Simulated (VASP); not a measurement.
# MgSb2I2 (an interface model) in VASP: single point with PBE+D3(BJ)

Aim: the single point of MgSb2I2 (an interface model) with PBE+D3(BJ).

All numbers are computed with VASP 6.6.1; they aren't measurements. Logs are shortened: lines on timing, memory, paths and dates and some standing lists are left out, and cuts for length are marked.

## 1. The cell of the first run

The cell holds layers of an interface, 5 atoms: a = 4.100 Å, b = 4.100 Å, c = 23.250 Å, α = 90.00°, β = 90.00°, γ = 120.00°.

## 2. Single point, PBE+D3(BJ)

The input, INCAR:

```
SYSTEM = MgSb2I2
  ALGO = Normal
  DIPOL = 0.5 0.5 0.494
  EDIFF = 1E-6
  ENCUT = 520
  GGA = PE
  GGA_COMPAT = .False.
  IDIPOL = 3
  ISIF = 2
  ISMEAR = 0
  IVDW = 12
  LASPH = .True.
  LCHARG = .False.
  LDIPOL = .True.
  LREAL = .False.
  LWAVE = .False.
  NBANDS = 21
  NELM = 120
  NELMDL = -8
  PREC = Accurate
  SIGMA = 0.04
```

The input, KPOINTS:

```
k-points
0
Gamma
  12 12 1
  0 0 0
```

The input, POSCAR:

```
MgSb2I2
1.0
    4.0999439858      0.0000000000      0.0000000000
   -2.0499719929      3.5506556458      0.0000000000
    0.0000000000      0.0000000000     23.2500000000
I Mg Sb
2 1 2
Direct
    0.3333333333      0.6666666667      0.3205142602
    0.6666666667      0.3333333333      0.4659457882
    0.0000000000      0.0000000000      0.3932333086
    0.0000000000      0.0000000000      0.6104442268
    0.6666666667      0.3333333333      0.6808301581
```

Potentials or basis: VASP PAW PBE potentials, release 64 (I, Mg, Sb).

On the command line:

```bash
> cat potpaw_PBE.64/I/POTCAR potpaw_PBE.64/Mg/POTCAR potpaw_PBE.64/Sb/POTCAR > POTCAR
> mpirun -np 1 vasp_std > vasp.out
```

OUTCAR:

```text
SYSTEM = MgSb2I2
   EDIFF = 1E-6
   ENCUT = 520
   GGA = PE
   ISIF = 2
   ISMEAR = 0
   IVDW = 12
   LASPH = .True.
   LREAL = .False.
   NELM = 120
   NELMDL = -8
   PREC = Accurate
 IVDW          = 12

 ion  position               nearest neighbor table
   1  0.333  0.667  0.321-   3 2.91   3 2.91   3 2.91
   2  0.667  0.333  0.466-   3 2.91   3 2.91   3 2.91
   3  0.000  0.000  0.393-   2 2.91   2 2.91   2 2.91   1 2.91   1 2.91   1 2.91
   4  0.000  0.000  0.610-   5 2.88   5 2.88   5 2.88
   5  0.667  0.333  0.681-   4 2.88   4 2.88   4 2.88

  LATTYP: Found a hexagonal cell.
 ALAT       =     4.0999439858
 C/A-ratio  =     5.6708091819

  Lattice vectors:

 A1 = (   4.0999439858,   0.0000000000,   0.0000000000)
 A2 = (  -2.0499719929,   3.5506556458,   0.0000000000)
 A3 = (   0.0000000000,   0.0000000000,  23.2500000000)

Analysis of symmetry for initial positions (statically):
=====================================================================
 Subroutine PRICEL returns:
 Original cell was already a primitive cell.

 Routine SETGRP: Setting up the symmetry group for a
 hexagonal supercell.

 Subroutine GETGRP returns: Found  6 space group operations
 (whereof  6 operations were pure point group operations)
 out of a pool of 24 trial point group operations.

The static configuration has the point symmetry C_3v.

Analysis of symmetry for dynamics (positions and initial velocities):
=====================================================================
 Subroutine PRICEL returns:
 Original cell was already a primitive cell.

 Routine SETGRP: Setting up the symmetry group for a
 hexagonal supercell.

 Subroutine GETGRP returns: Found  6 space group operations
 (whereof  6 operations were pure point group operations)
 out of a pool of 24 trial point group operations.

The dynamic configuration has the point symmetry C_3v.

 Subroutine INISYM returns: Found  6 space group operations
 (whereof  6 operations are pure point group operations),
 and found     1 'primitive' translations

----------------------------------------------------------------------------------------

                                     Primitive cell

  volume of cell :     338.4616

  direct lattice vectors                    reciprocal lattice vectors
     4.099943986  0.000000000  0.000000000     0.243905771  0.140819063  0.000000000
    -2.049971993  3.550655646  0.000000000     0.000000000  0.281638125  0.000000000
[... 92 lines left out ...]
   ISYM   =      2    0-nonsym 1-usesym 2-fastsym
   POTIM  = 0.5000    time-step for ionic-motion
   TEBEG  =    0.0;   TEEND  =   0.0 temperature during run
   PSTRESS=    0.0 pullay stress
   NELECT =      26.0000    total number of electrons
   NUPDOWN=      -1.0000    fix difference up-down
   EMIN   =  10.00;   EMAX   =-10.00  energy-range for DOS
   EFERMI =   0.00;   METHOD = LEGACY
   ISMEAR =     0;   SIGMA  =   0.04  broadening in eV -4-tet -1-fermi 0-gaus
   EFERMI_NEDOS =   21; number of points for ismear=-14 and -15
   IALGO  =     38    algorithm
   IMIX   =      4    mixing-type and parameters
     AMIX     =   0.40;   BMIX     =  1.00
     AMIX_MAG =   1.60;   BMIX_MAG =  1.00
  volume/ion in A,a.u.               =      67.69       456.81
  Fermi-wavevector in a.u.,A,eV,Ry     =   0.695926  1.315109  6.589470  0.484312
  Thomas-Fermi vector in A             =   1.778833
   LORBIT       =      0    0 simple, 1 ext, 2 COOP (PROOUT), +10 PAW based schemes
   GGA     = PE    functional components
   LHFCALC =     F    Hartree Fock is set to
   AEXX    =    0.0000 exact exchange contribution
   IVDW    =    12    specifies the selected vdW correction
   LEPSILON=     F    determine dielectric tensor
   LRPA    =     F    only Hartree local field effects (RPA)
 non-spin polarized calculation
 Gauss-broadening in eV      SIGMA  =   0.04
  energy-cutoff  :      520.00
  volume of cell :      338.46
 maximum number of plane-waves:      9201
   NGX = 15   NGY = 15   NGZ = 87

 dipolmoment           0.000000      0.000000     -0.000028 electrons x Angstroem

 number of electron      26.0000001 magnetization

 dipolmoment           0.000000      0.000000      0.017666 electrons x Angstroem

 Free energy of the ion-electron system (eV)
  ---------------------------------------------------
  ext. energy  EPLUGINS =         0.00000000
  ---------------------------------------------------
  free energy    TOTEN  =       -15.77940033 eV

  energy without entropy =      -15.77940033  energy(sigma->0) =      -15.77940033

 E-fermi :   0.0866     XC(G=0):  -4.7446

 val. band max:       -0.0996854634   @ k =   0.0000   0.0000   0.0000
 cond. band min:       1.2147804063   @ k =   0.3333   0.0000   0.0000
 fundamental gap:      1.3144658697
 Fermi energy:         0.0866406640

 k-point     1 :       0.0000    0.0000    0.0000
  band No.  band energies     occupation
      1     -13.7843      2.00000
      2     -13.2625      2.00000
      3     -11.4449      2.00000
      4      -6.4881      2.00000
      5      -4.9114      2.00000
      6      -2.6838      2.00000
[... 445 lines left out ...]
     20       6.2589      0.00000
     21       6.3996      0.00000

------------------------ aborting loop because EDIFF is reached ----------------------------------------

 vacuum level on the upper side and lower side of the slab       (xc-potential included)        -0.082        -0.316

 Edisp (eV)   -1.44892

 E8    (eV) :    -0.6787

  FORCE on cell =-STRESS in cart. coord.  units (eV):
  Direction    XX          YY          ZZ          XY          YZ          ZX
  --------------------------------------------------------------------------------------
  -------------------------------------------------------------------------------------
  Total      -0.00001    -0.00001     0.08524     0.00000     0.00000     0.00000
  in kB      -0.00004    -0.00004     0.40351     0.00000     0.00000     0.00000
  external pressure =        0.13 kB  Pullay stress =        0.00 kB

 VOLUME and BASIS-vectors are now :
 -----------------------------------------------------------------------------
  energy-cutoff  :      520.00
  volume of cell :      338.46
      direct lattice vectors                 reciprocal lattice vectors
     4.099943986  0.000000000  0.000000000     0.243905771  0.140819063  0.000000000
    -2.049971993  3.550655646  0.000000000     0.000000000  0.281638125  0.000000000
     0.000000000  0.000000000 23.250000000     0.000000000  0.000000000  0.043010753

 POSITION                                       TOTAL-FORCE (eV/Angst)
 -----------------------------------------------------------------------------------
     -0.00000      2.36710      7.45196         0.000000     -0.000000      0.010034
      2.04997      1.18355     10.83324        -0.000000      0.000000     -0.008668
      0.00000      0.00000      9.14267         0.000000      0.000000     -0.000581
      0.00000      0.00000     14.19283         0.000000      0.000000     -0.086285
      2.04997      1.18355     15.82930         0.000000      0.000000      0.085500
 -----------------------------------------------------------------------------------
    total drift:                               -0.000000     -0.000000      0.000056

  FREE ENERGIE OF THE ION-ELECTRON SYSTEM (eV)
  ---------------------------------------------------
  free  energy   TOTEN  =       -17.2283248208 eV

  energy  without entropy=      -17.2283248208  energy(sigma->0) =      -17.22832482

 vacuum level on the upper side and lower side of the slab         4.599         4.360
```

OSZICAR:

```text
N       E                     dE             d eps       ncg     rms          rms(c)
DAV:   1     0.160160573779E+03    0.16016E+03   -0.80765E+03   798   0.890E+02
DAV:   2     0.316099980522E+01   -0.15700E+03   -0.15205E+03  1177   0.145E+02
DAV:   3    -0.153083480325E+02   -0.18469E+02   -0.18374E+02   995   0.565E+01
[... 18 lines left out ...]
DAV:  22    -0.157793844950E+02   -0.19008E-04   -0.97945E-07   863   0.435E-03    0.773E-03
DAV:  23    -0.157793926405E+02   -0.81455E-05   -0.54857E-07   889   0.338E-03    0.272E-03
DAV:  24    -0.157793950112E+02   -0.23706E-05   -0.19673E-07   716   0.177E-03    0.261E-03
DAV:  25    -0.157793994176E+02   -0.44064E-05   -0.12072E-07   728   0.145E-03    0.272E-03
DAV:  26    -0.157794003276E+02   -0.91001E-06   -0.18895E-08   722   0.613E-04
   1 F= -.17228325E+02 E0= -.17228325E+02  d E =-.118210E-12
```

stdout:

```text
POSCAR found type information on POSCAR I MgSb
 POSCAR found :  3 types and       5 ions
 scaLAPACK will be used
 LDA part: xc-table for (Slater+PW92), standard interpolation
 POSCAR, INCAR and KPOINTS ok, starting setup
 FFT: planning ... GRIDC
 FFT: planning ... GRID_SOFT
 FFT: planning ... GRID
 WAVECAR not read
 entering main loop
```

Run time: 3.6 min. Hardware: 1 thread of Intel Xeon 8481C, shared host; peak memory 0.51 GiB.

What came out:

* Free energy: -17.2283 eV
* Largest force: 0.086 eV/Å
* Band gap on the k mesh: 1.31 eV (least direct gap 1.64 eV)
* Dispersion energy per atom: -0.290 eV

Forces on the atoms (eV/Å):
```
I    0.000  0.000  0.010
I    0.000  0.000 -0.009
Mg   0.000  0.000 -0.001
Sb   0.000  0.000 -0.086
Sb   0.000  0.000  0.086
```

Levels at points of the mesh, in eV from the valence-band top:
| k point | band 11 | band 12 | band 13 | band 14 | band 15 | band 16 |
| --- | --- | --- | --- | --- | --- | --- |
| (0.00, 0.00, 0.00) | -0.38 | 0.00 | 0.00 | 1.64 | 2.74 | 2.80 |
| (0.50, 0.00, 0.00) | -2.19 | -1.56 | -1.48 | 1.50 | 2.02 | 2.44 |

Caveat: spin-orbit coupling is left out, which moves the levels of the heavy elements.
